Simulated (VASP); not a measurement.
# ScAl2Sb2As (P-3m1) in VASP: notebook, part 2 of 2

VASP 6.6.1.

## (3) Single point, PBE

This run uses another cell than the first one, of 21.50 Å³/atom.

INCAR reads:

```
PREC     = Accurate       # precision mode
ENCUT    = 520            # plane-wave cutoff, eV
EDIFF    = 1E-6           # SCF threshold, eV
ISMEAR   = 0              # smearing method
SIGMA    = 0.1            # smearing width, eV
LREAL    = False          # projectors in reciprocal space
LASPH    = True           # aspherical terms in the spheres
NELM     = 100            # most SCF steps
ALGO     = Normal         # electronic algorithm
ISIF     = 2              # what is computed and relaxed
LWAVE    = False          # write WAVECAR
LCHARG   = False          # write CHGCAR
GGA      = PE             # functional
NBANDS   = 25             # bands
```

KPOINTS reads:

```
regular mesh
0
Gamma
  12 12 8
```

POSCAR reads:

```
ScAl2Sb2As
1.0
    5.1452516692      0.0000000000      0.0000000000
   -2.5726258346      4.4559186544      0.0000000000
    0.0000000000      0.0000000000      5.6263695660
Sc Al Sb As
1 2 2 1
Direct
    0.0000000000      0.0000000000      0.5000000000
    0.6666666667      0.3333333333      0.7796180262
    0.3333333333      0.6666666667      0.2203819738
    0.6666666667      0.3333333333      0.2712347105
    0.3333333333      0.6666666667      0.7287652895
    0.0000000000      0.0000000000      0.0000000000
```

Potentials or basis: VASP PAW PBE potentials, release 64 (Sc_sv, Al, Sb, As).

Run with:

```
$ cat potpaw_PBE.64/Sc_sv/POTCAR potpaw_PBE.64/Al/POTCAR potpaw_PBE.64/Sb/POTCAR potpaw_PBE.64/As/POTCAR > POTCAR
$ mpirun -np 1 vasp_std > vasp.out
```

OUTCAR:

```text
PREC = Accurate
   ENCUT = 520
   EDIFF = 1E-6
   ISMEAR = 0
   LREAL = False
   LASPH = True
   NELM = 100
   ISIF = 2
   GGA = PE

 ion  position               nearest neighbor table
   1  0.000  0.000  0.500-   6 2.81   6 2.81   4 3.24   5 3.24   4 3.24   5 3.24   4 3.24   5 3.24
                             2 3.36   3 3.36   3 3.36   2 3.36   2 3.36   3 3.36
   2  0.667  0.333  0.780-   4 2.77   4 2.86   5 2.98   5 2.98   5 2.98   1 3.36   1 3.36   1 3.36

   3  0.333  0.667  0.220-   5 2.77   5 2.86   4 2.98   4 2.98   4 2.98   1 3.36   1 3.36   1 3.36

   4  0.667  0.333  0.271-   2 2.77   2 2.86   3 2.98   3 2.98   3 2.98   1 3.24   1 3.24   1 3.24
                             6 3.34   6 3.34   6 3.34
   5  0.333  0.667  0.729-   3 2.77   3 2.86   2 2.98   2 2.98   2 2.98   1 3.24   1 3.24   1 3.24
                             6 3.34   6 3.34   6 3.34
   6  0.000  0.000  0.000-   1 2.81   1 2.81   5 3.34   4 3.34   4 3.34   5 3.34   4 3.34   5 3.34

  LATTYP: Found a hexagonal cell.
 ALAT       =     5.1452516692
 C/A-ratio  =     1.0935071650

  Lattice vectors:

 A1 = (   5.1452516692,   0.0000000000,   0.0000000000)
 A2 = (  -2.5726258346,   4.4559186544,   0.0000000000)
 A3 = (   0.0000000000,   0.0000000000,   5.6263695660)

[... 180 lines left out ...]

  energy without entropy =      -27.29952260  energy(sigma->0) =      -27.30663068

 E-fermi :   7.4223     XC(G=0): -10.2652

 val. band max:        7.4148687630   @ k =   0.1667   0.1667   0.2500
 cond. band min:       7.4307111769   @ k =   0.1667   0.0000   0.5000
 fundamental gap:      0.0158424139
 Fermi energy:         7.4223131466

 k-point     1 :       0.0000    0.0000    0.0000
  band No.  band energies     occupation
      1     -42.6014      2.00000
      2     -21.2750      2.00000
      3     -21.2750      2.00000
      4     -21.1769      2.00000
      5      -5.1351      2.00000
      6      -1.9125      2.00000
[... 661 lines left out ...]
     24      10.0359      0.00000
     25      10.0964      0.00000

 [... further k-points ...]
[... 5 lines left out ...]
  --------------------------------------------------------------------------------------
  -------------------------------------------------------------------------------------
  Total        0.0685638      0.0685638      0.1801570      0.0000000      0.0000000     -0.0000000
  in kB        0.8515951      0.8515951      2.2376367      0.0000000      0.0000000     -0.0000000
  external PRESSURE =       1.3136089 kB  Pullay stress =       0.0000000 kB

 VOLUME and BASIS-vectors are now :
 -----------------------------------------------------------------------------
  energy-cutoff  :      520.00
  volume of cell :      128.99
      direct lattice vectors                 reciprocal lattice vectors
     5.145251669  0.000000000  0.000000000     0.194353953  0.112210307  0.000000000
    -2.572625835  4.455918654  0.000000000     0.000000000  0.224420614  0.000000000
     0.000000000  0.000000000  5.626369566     0.000000000  0.000000000  0.177734503

 POSITION                                       TOTAL-FORCE (eV/Angst)
 -----------------------------------------------------------------------------------
      0.00000      0.00000      2.81318         0.000000      0.000000      0.000000
      2.57263      1.48531      4.38642        -0.000000      0.000000      0.000332
     -0.00000      2.97061      1.23995         0.000000     -0.000000     -0.000332
      2.57263      1.48531      1.52607         0.000000      0.000000     -0.004011
     -0.00000      2.97061      4.10030         0.000000     -0.000000      0.004011
      0.00000      0.00000      0.00000         0.000000      0.000000      0.000000
 -----------------------------------------------------------------------------------
    total drift:                               -0.000000     -0.000000      0.000000

  FREE ENERGIE OF THE ION-ELECTRON SYSTEM (eV)
  ---------------------------------------------------
  free  energy   TOTEN  =       -27.3137387576 eV

  energy  without entropy=      -27.2995226040  energy(sigma->0) =      -27.30663068
```

stdout:

```text
POSCAR found type information on POSCAR ScAlSbAs
 POSCAR found :  4 types and       6 ions
 scaLAPACK will be used
 LDA part: xc-table for (Slater+PW92), standard interpolation
 POSCAR, INCAR and KPOINTS ok, starting setup
 FFT: planning ... GRIDC
 FFT: planning ... GRID_SOFT
 FFT: planning ... GRID
 WAVECAR not read
 entering main loop
```

Wall time 6 min (1 thread of Intel Xeon Platinum 8488C (Sapphire Rapids), shared host); peak memory 0.59 GiB.

What came out:

```yaml
Free_energy: -27.3137 eV
Pressure: 0.1 GPa
Largest_force: 0.004 eV/Å
Band_gap_on_the_k_mesh: zero (bands 16 and 17 overlap by 1.77 eV)
```

Forces in eV/Å, atoms in the order of the input:
```
Sc   0.000  0.000  0.000
Al   0.000  0.000  0.000
Al   0.000  0.000  0.000
Sb   0.000  0.000 -0.004
Sb   0.000  0.000  0.004
As   0.000  0.000  0.000
```

Caveat: spin-orbit coupling is left out, which moves the levels of the heavy elements.

## (4) Single point, PBE, collinear spin

This run uses another cell than the first one, of 21.67 Å³/atom.

INCAR reads:

```
SYSTEM = ScAl2Sb2As
PREC = Accurate
ENCUT = 520
EDIFF = 1E-6
ISMEAR = 0
SIGMA = 0.1
LREAL = .FALSE.
LASPH = .TRUE.
NELM = 150
ALGO = Normal
ISIF = 2
LWAVE = .FALSE.
LCHARG = .FALSE.
ISPIN = 2
MAGMOM = 1 0 0 0 0 0
LORBIT = 11
LMAXMIX = 4
GGA = PE
NBANDS = 29
```

KPOINTS reads:

```
Automatic mesh
0
G
  6 6 4
  0 0 0
```

POSCAR reads:

```
ScAl2Sb2As
1.0
    5.1844120505      0.0000000000      0.0000000000
   -2.5922060252      4.4898325394      0.0000000000
    0.0000000000      0.0000000000      5.5864048130
Sc Al Sb As
1 2 2 1
Direct
    0.0000000000      0.0000000000      0.5000000000
    0.6666666667      0.3333333333      0.7796918777
    0.3333333333      0.6666666667      0.2203081223
    0.6666666667      0.3333333333      0.2738966567
    0.3333333333      0.6666666667      0.7261033433
    0.0000000000      0.0000000000      0.0000000000
```

Run with:

```
$ cat potpaw_PBE.64/Sc_sv/POTCAR potpaw_PBE.64/Al/POTCAR potpaw_PBE.64/Sb/POTCAR potpaw_PBE.64/As/POTCAR > POTCAR
$ mpirun -np 1 vasp_std > vasp.out
```

Wall time 2.5 min (1 thread of Intel Xeon Platinum 8488C (Sapphire Rapids), shared host); peak memory 0.39 GiB.

The run converged. Its results:

* Free energy: -27.3092 eV
* Pressure: 0.0 GPa
* Largest force: 0.010 eV/Å
* Band gap on the k mesh: zero (filled and empty bands overlap)
* Net moment: 0.00 μB per cell
* Valence electrons inside the program's atomic spheres: Sc 9.34; Al 0.74; Sb 2.46; As 2.68

Forces on the atoms (eV/Å):
```
Sc   0.000  0.000  0.000
Al   0.000  0.000  0.010
Al   0.000  0.000 -0.010
Sb   0.000  0.000 -0.004
Sb   0.000  0.000  0.004
As   0.000  0.000  0.000
```

Levels at points of the mesh, in eV from the Fermi level:
Spin up:
```csv
k point,band 13,band 14,band 15,band 16,band 17,band 18,band 19,band 20
"(0.00, 0.00, 0.00)",-3.29,-1.37,-0.38,-0.29,-0.21,-0.21,-0.04,-0.04
"(0.50, 0.00, 0.00)",-1.96,-1.73,-1.71,-0.34,0.33,0.83,1.78,2.04
"(0.00, 0.00, 0.50)",-2.67,-2.67,-2.48,-2.48,0.20,0.20,0.46,1.39
"(0.50, 0.00, 0.50)",-0.87,-0.40,-0.13,0.29,0.39,1.45,1.52,1.77
```
Spin down:
```
           k point  band 13  band 14  band 15  band 16  band 17  band 18  band 19  band 20
(0.00, 0.00, 0.00)    -3.29    -1.37    -0.38    -0.29    -0.21    -0.21    -0.04    -0.04
(0.50, 0.00, 0.00)    -1.96    -1.73    -1.71    -0.34     0.33     0.83     1.78     2.04
(0.00, 0.00, 0.50)    -2.67    -2.67    -2.48    -2.48     0.20     0.20     0.46     1.39
(0.50, 0.00, 0.50)    -0.87    -0.40    -0.13     0.29     0.39     1.45     1.52     1.77
```

Caveat: spin-orbit coupling is left out, which moves the levels of the heavy elements.

## (5) Overview

```tsv
task	spin	cell	k mesh	cutoff (eV)	gap on the mesh (eV)	pressure (GPa)	largest force (eV/Å)
relaxation of cell and atoms	off	relaxed from a = 4.384, b = 4.384, c = 7.273 Å, angles 90.0, 90.0, 120.0°, 6 atoms, atomic positions A	6 × 6 × 4	600	-	0.1	0.03
single point	off	a = 5.145, b = 5.145, c = 5.626 Å, angles 90.0, 90.0, 120.0°, 6 atoms, atomic positions B	12 × 12 × 8	520	none	0.1	-
single point	collinear	a = 5.184, b = 5.184, c = 5.586 Å, angles 90.0, 90.0, 120.0°, 6 atoms, atomic positions C	6 × 6 × 4	520	none	0.0	0.01
```

Alike in all rows: level PBE; potentials or basis VASP PAW PBE potentials, release 64 (Sc_sv, Al, Sb, As); smearing gaussian 0.1 eV.

Caveats: spin-orbit coupling is left out, which moves the levels of the heavy elements; the highest band is partly filled, so the run has too few bands (at least some runs); a cell axis changed by over 15 % at a fixed basis, so the end point is rough (at least some runs).

Total energies depend on the potentials used, so only differences within one code and one set of settings carry meaning.

The gap in the log of VASP goes by the Fermi energy; the results here count the filled bands.